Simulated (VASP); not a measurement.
# YMg6Cr (Amm2) in VASP: further runs, part 2 of 2

VASP 6.6.1.

## Step 3: Single point, PBE, collinear spin, ferromagnetic start

This run uses another cell than the first one, of 24.26 Å³/atom.

Input file INCAR:

```
SYSTEM = YMg6Cr
PREC = Accurate
ENCUT = 520
EDIFF = 1E-6
ISMEAR = -1
SIGMA = 0.05
LREAL = .FALSE.
LASPH = .TRUE.
NELM = 150
ALGO = Normal
ISIF = 2
LWAVE = .FALSE.
LCHARG = .TRUE.
ISPIN = 2
MAGMOM = 0 3 0 0 0 0 0 0
LORBIT = 11
LMAXMIX = 4
GGA = PE
LELF = .TRUE.
LVHAR = .TRUE.
NBANDS = 32
```

Input file KPOINTS:

```
Automatic mesh
0
G
  5 5 5
  0 0 0
```

Input file POSCAR:

```
YMg6Cr
1.0
    5.1496025255      0.0000000000      0.0000000000
    0.0000000000      3.2948946840      5.7190046960
    0.0000000000     -3.2948946840      5.7190046960
Y Cr Mg
1 1 6
Direct
    0.0000000000      0.8259090000      0.8259090000
    0.5000000000      0.6653350000      0.6653350000
    0.5000000000      0.1668110000      0.1668110000
    0.5000000000      0.6664040000      0.1767440000
    0.5000000000      0.1767440000      0.6664040000
    0.0000000000      0.3376130000      0.3376130000
    0.0000000000      0.8205750000      0.3406090000
    0.0000000000      0.3406090000      0.8205750000
```

Potentials or basis: VASP PAW PBE potentials, release 64 (Y_sv, Cr_pv, Mg).

Started as:

```sh
> cat potpaw_PBE.64/Y_sv/POTCAR potpaw_PBE.64/Cr_pv/POTCAR potpaw_PBE.64/Mg/POTCAR > POTCAR
> mpirun -np 1 vasp_std > vasp.out
```

OUTCAR:

```text
SYSTEM = YMg6Cr
   PREC = Accurate
   ENCUT = 520
   EDIFF = 1E-6
   ISMEAR = -1
   LREAL = .FALSE.
   LASPH = .TRUE.
   NELM = 150
   ISIF = 2
   ISPIN = 2
   LORBIT = 11
   GGA = PE

 ion  position               nearest neighbor table
   1  0.000  0.826  0.826-   2 3.16   2 3.16   8 3.22   7 3.22   5 3.26   4 3.26   4 3.26   5 3.26
                             6 3.30   6 3.30   8 3.38   7 3.38
   2  0.500  0.665  0.665-   1 3.16   1 3.16   8 3.17   7 3.17   7 3.17   8 3.17   5 3.22   4 3.22
                             3 3.29   3 3.29   5 3.38   4 3.38
   3  0.500  0.167  0.167-   6 3.23   6 3.23   8 3.25   7 3.25   7 3.25   8 3.25   4 3.27   5 3.27
                             2 3.29   2 3.29   4 3.33   5 3.33
[... 1803 lines left out ...]
      0.00000     -1.58144      6.64082         0.000000      0.003167     -0.021795
 -----------------------------------------------------------------------------------
    total drift:                               -0.000000     -0.000000     -0.000036

  FREE ENERGIE OF THE ION-ELECTRON SYSTEM (eV)
  ---------------------------------------------------
  free  energy   TOTEN  =       -23.8724186249 eV

  energy  without entropy=      -23.8320072605  energy(sigma->0) =      -23.85221294

 total charge

# of ion       s       p       d       f       tot
--------------------------------------------------
    1        2.233   6.275   0.951   0.009   9.468
    2        0.288   6.124   4.043   0.000  10.455
    3        0.195   0.109   0.010   0.000   0.315
    4        0.215   0.123   0.011   0.000   0.349
    5        0.215   0.123   0.011   0.000   0.349
    6        0.219   0.125   0.011   0.000   0.355
    7        0.213   0.128   0.011   0.000   0.351
    8        0.213   0.128   0.011   0.000   0.351
--------------------------------------------------
tot          3.791  13.136   5.058   0.009  21.994

 magnetization (x)

# of ion       s       p       d       f       tot
--------------------------------------------------
    1        0.000   0.022  -0.005   0.003   0.020
    2        0.067   0.049   3.658   0.000   3.774
    3       -0.011  -0.001   0.001   0.000  -0.012
    4       -0.009  -0.002   0.001   0.000  -0.010
    5       -0.009  -0.002   0.001   0.000  -0.010
    6        0.007  -0.002  -0.000   0.000   0.005
    7       -0.007  -0.002   0.001   0.000  -0.008
    8       -0.007  -0.002   0.001   0.000  -0.008
--------------------------------------------------
tot          0.031   0.061   3.657   0.003   3.752
```

OSZICAR:

```text
N       E                     dE             d eps       ncg     rms          rms(c)
DAV:   1     0.148938758629E+03    0.14894E+03   -0.15353E+04  3888   0.919E+02
DAV:   2    -0.142534228469E+02   -0.16319E+03   -0.15455E+03  3848   0.218E+02
DAV:   3    -0.242131833435E+02   -0.99598E+01   -0.96367E+01  5624   0.425E+01
[... 11 lines left out ...]
DAV:  15    -0.238723854935E+02   -0.38107E-03   -0.89751E-04  4328   0.114E-01    0.105E-01
DAV:  16    -0.238723927105E+02   -0.72170E-05   -0.12871E-04  4760   0.476E-02    0.649E-02
DAV:  17    -0.238724125327E+02   -0.19822E-04   -0.37859E-05  4736   0.280E-02    0.296E-02
DAV:  18    -0.238724181843E+02   -0.56516E-05   -0.16048E-05  4632   0.181E-02    0.990E-03
DAV:  19    -0.238724186249E+02   -0.44054E-06   -0.16203E-06  3176   0.679E-03
   1 F= -.23872419E+02 E0= -.23852213E+02  d E =-.404114E-01  mag=     4.2299
```

Wall time 13 min (1 thread of AMD EPYC (Zen 3), shared host); peak memory 0.54 GiB.

Results:

```yaml
Free_energy: -23.8724 eV
Pressure: -1.6 GPa
Largest_force: 0.030 eV/Å
Net_moment: 4.23 μB per cell
Site_moments: Y +0.02; Cr +3.77; Mg -0.01, +0.01 (each value once) μB
Valence_electrons_inside_the_program's_atomic_spheres: Y 9.47; Cr 10.46; Mg 0.32, 0.35 (each value once)
```

Forces on the atoms (eV/Å):
```
Y    0.000  0.000 -0.025
Cr   0.000  0.000  0.010
Mg   0.000  0.000  0.030
Mg   0.000 -0.001  0.015
Mg   0.000  0.001  0.015
Mg   0.000  0.000 -0.003
Mg   0.000 -0.003 -0.022
Mg   0.000  0.003 -0.022
```

## Step 4: Single point, PBE, collinear spin, ferromagnetic start

This run uses another cell than the first one, of 24.73 Å³/atom.

Input file INCAR:

```
SYSTEM = YMg6Cr
PREC     = Accurate       ! precision mode
ENCUT    = 520            ! plane-wave cutoff, eV
EDIFF    = 1E-6           ! SCF threshold, eV
ISMEAR   = -1             ! smearing method
SIGMA    = 0.05           ! smearing width, eV
LREAL    = .FALSE.        ! projectors in reciprocal space
LASPH    = .TRUE.         ! aspherical terms in the spheres
NELM     = 150            ! most SCF steps
ALGO     = Fast           ! electronic algorithm
ISIF     = 2              ! what is computed and relaxed
LWAVE    = .FALSE.        ! write WAVECAR
LCHARG   = .FALSE.        ! write CHGCAR
ISPIN    = 2              ! spin polarisation
MAGMOM   = 0 3 0 0 0 0 0 0 ! initial moments
LORBIT   = 11             ! projections on sites
LMAXMIX  = 4              ! l up to which the mixer works
GGA      = PE             ! functional
NBANDS   = 32             ! bands
```

Input file KPOINTS:

```
regular mesh
0
G
  5 5 5
  0 0 0
```

Changes to POSCAR since step 3:

```diff
@@ -2,5 +2,5 @@
 1.0
-    5.1496025255      0.0000000000      0.0000000000
-    0.0000000000      3.2948946840      5.7190046960
-    0.0000000000     -3.2948946840      5.7190046960
+    5.1824034259      0.0000000000      0.0000000000
+    0.0000000000      3.3158818402      5.7554324596
+    0.0000000000     -3.3158818402      5.7554324596
 Y Cr Mg
```

Potentials or basis: VASP PAW PBE potentials, release 64 (Y_sv, Cr_pv, Mg).

Started as:

```sh
> cat potpaw_PBE.64/Y_sv/POTCAR potpaw_PBE.64/Cr_pv/POTCAR potpaw_PBE.64/Mg/POTCAR > POTCAR
> mpirun -np 1 vasp_std > vasp.out
```

OUTCAR:

```text
SYSTEM = YMg6Cr
   PREC = Accurate
   ENCUT = 520
   EDIFF = 1E-6
   ISMEAR = -1
   LREAL = .FALSE.
   LASPH = .TRUE.
   NELM = 150
   ISIF = 2
   ISPIN = 2
   LORBIT = 11
   GGA = PE

 ion  position               nearest neighbor table
   1  0.000  0.826  0.826-   2 3.18   2 3.18   8 3.24   7 3.24   5 3.28   4 3.28   4 3.28   5 3.28
                             6 3.32   6 3.32   8 3.40   7 3.40
   2  0.500  0.665  0.665-   1 3.18   1 3.18   8 3.19   7 3.19   7 3.19   8 3.19   5 3.24   4 3.24
                             3 3.32   3 3.32   5 3.40   4 3.40
   3  0.500  0.167  0.167-   6 3.25   6 3.25   8 3.27   7 3.27   7 3.27   8 3.27   4 3.29   5 3.29
                             2 3.32   2 3.32   4 3.35   5 3.35
[... 1804 lines left out ...]
      0.00000     -1.59151      6.68312         0.000000      0.011233     -0.023083
 -----------------------------------------------------------------------------------
    total drift:                               -0.000000     -0.000000     -0.000082

  FREE ENERGIE OF THE ION-ELECTRON SYSTEM (eV)
  ---------------------------------------------------
  free  energy   TOTEN  =       -23.8286661627 eV

  energy  without entropy=      -23.7885665021  energy(sigma->0) =      -23.80861633

 total charge

# of ion       s       p       d       f       tot
--------------------------------------------------
    1        2.231   6.267   0.934   0.009   9.441
    2        0.285   6.120   4.042   0.000  10.447
    3        0.195   0.107   0.010   0.000   0.311
    4        0.214   0.120   0.010   0.000   0.345
    5        0.214   0.120   0.010   0.000   0.345
    6        0.218   0.122   0.010   0.000   0.350
    7        0.212   0.125   0.010   0.000   0.347
    8        0.212   0.125   0.010   0.000   0.347
--------------------------------------------------
tot          3.781  13.106   5.038   0.009  21.933

 magnetization (x)

# of ion       s       p       d       f       tot
--------------------------------------------------
    1       -0.000   0.021  -0.004   0.002   0.019
    2        0.068   0.048   3.678   0.000   3.794
    3       -0.012  -0.001   0.001   0.000  -0.012
    4       -0.008  -0.002   0.001   0.000  -0.010
    5       -0.008  -0.002   0.001   0.000  -0.010
    6        0.007  -0.002  -0.000   0.000   0.005
    7       -0.007  -0.002   0.001   0.000  -0.008
    8       -0.007  -0.002   0.001   0.000  -0.008
--------------------------------------------------
tot          0.031   0.060   3.677   0.002   3.771
```

OSZICAR:

```text
N       E                     dE             d eps       ncg     rms          rms(c)
DAV:   1     0.148484676619E+03    0.14848E+03   -0.15301E+04  3888   0.915E+02
DAV:   2    -0.141879513761E+02   -0.16267E+03   -0.15404E+03  3832   0.216E+02
DAV:   3    -0.241577078182E+02   -0.99698E+01   -0.96500E+01  5680   0.422E+01
[... 15 lines left out ...]
RMM:  19    -0.238286590560E+02   -0.45993E-05   -0.85916E-05  5628   0.266E-02    0.232E-02
RMM:  20    -0.238286599701E+02   -0.91411E-06   -0.28461E-05  5395   0.149E-02    0.283E-02
RMM:  21    -0.238286647597E+02   -0.47896E-05   -0.13154E-05  4777   0.105E-02    0.954E-03
RMM:  22    -0.238286659003E+02   -0.11406E-05   -0.69418E-06  4624   0.694E-03    0.266E-03
RMM:  23    -0.238286661627E+02   -0.26244E-06   -0.24115E-06  3472   0.432E-03
   1 F= -.23828666E+02 E0= -.23808616E+02  d E =-.400997E-01  mag=     4.2570
```

stdout:

```text
POSCAR found type information on POSCAR Y CrMg
 POSCAR found :  3 types and       8 ions
 scaLAPACK will be used
 LDA part: xc-table for (Slater+PW92), standard interpolation
 POSCAR, INCAR and KPOINTS ok, starting setup
 FFT: planning ... GRIDC
 FFT: planning ... GRID_SOFT
 FFT: planning ... GRID
 WAVECAR not read
 entering main loop
WARNING in EDDRMM: call to ZHEGV failed, returncode =   8  4     19
WARNING in EDDRMM: call to ZHEGV failed, returncode =   8  4     19
WARNING in EDDRMM: call to ZHEGV failed, returncode =   6  3     25
WARNING in EDDRMM: call to ZHEGV failed, returncode =   6  3     21
```

Run time: 11 min. Hardware: 1 thread of Intel Xeon Platinum 8259CL at 2.50GHz (Skylake/Cascade Lake), shared host; peak memory 0.58 GiB.

Results:

- Free energy: -23.8287 eV
- Pressure: -2.2 GPa
- Largest force: 0.029 eV/Å
- Net moment: 4.26 μB per cell
- Site moments: Y +0.02; Cr +3.79; Mg -0.01, +0.01 (each value once) μB
- Valence electrons inside the program's atomic spheres: Y 9.44; Cr 10.45; Mg 0.31, 0.34, 0.35 (each value once)

Forces on the atoms (eV/Å):
```
Y    0.000  0.000 -0.024
Cr   0.000  0.000  0.013
Mg   0.000  0.000  0.029
Mg   0.000  0.004  0.012
Mg   0.000 -0.004  0.012
Mg   0.000  0.000  0.004
Mg   0.000 -0.011 -0.023
Mg   0.000  0.011 -0.023
```

## Step 5: Overview

```tsv
cell	gap on the mesh (eV)	pressure (GPa)	moment (μB)	largest force (eV/Å)
a = 5.116, b = 6.558, c = 6.558 Å, angles 59.9, 90.0, 90.0°, 8 atoms	none	-0.9	4.20	0.03
a = 5.150, b = 6.600, c = 6.600 Å, angles 59.9, 90.0, 90.0°, 8 atoms	none	-1.6	4.23	0.03
a = 5.182, b = 6.642, c = 6.642 Å, angles 59.9, 90.0, 90.0°, 8 atoms	none	-2.2	4.26	0.03
```

Alike in all rows: task single point; level PBE; potentials or basis VASP PAW PBE potentials, release 64 (Y_sv, Cr_pv, Mg); spin collinear, ferromagnetic start; k mesh 5 × 5 × 5; cutoff (eV) 520; smearing fermi-dirac 0.05 eV.

Total energies depend on the potentials used, so only differences within one code and one set of settings carry meaning.
